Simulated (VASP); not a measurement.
A run of VASP 6.6.1:

File INCAR:

```
SYSTEM = HCl4
ALGO = Normal
EDIFF = 1E-7
EDIFFG = -0.01
ENCUT = 500
GGA = PE
GGA_COMPAT = .False.
IBRION = 2
ISIF = 3
ISMEAR = 0
IVDW = 12
LASPH = .True.
LCHARG = .False.
LREAL = .False.
LWAVE = .False.
NELM = 120
NELMIN = 4
NSW = 100
PREC = Accurate
SIGMA = 0.1
```

File KPOINTS:

```
k-points
0
Gamma
  8 8 8
  0 0 0
```

File POSCAR:

```
HCl4
1.0
    4.3823367639      0.0000000000      0.0000000000
    0.0000000000      4.3823367639      0.0000000000
    0.0000000000      0.0000000000      4.3823367639
H Cl
1 4
Direct
    0.5000000000      0.5000000000      0.5000000000
    0.0000000000      0.5000000000      0.5000000000
    0.5000000000      0.0000000000      0.5000000000
    0.5000000000      0.5000000000      0.0000000000
    0.0000000000      0.0000000000      0.0000000000
```

Potentials or basis: VASP PAW PBE potentials, release 64 (H, Cl).

Command:

```bash
$ cat potpaw_PBE.64/H/POTCAR potpaw_PBE.64/Cl/POTCAR > POTCAR
$ mpirun -np 1 vasp_std > vasp.out
```

Hardware: 1 thread of Intel(R) Xeon(R) Processor (Emerald Rapids), on a shared host.

Q: Estimate the wall time of this run.

A: Run time: 90 s on 1 thread of Intel(R) Xeon(R) Processor (Emerald Rapids) (shared host), peak memory 0.2 GiB. Counts: scf iterations 33, k points 35, ion steps 3.
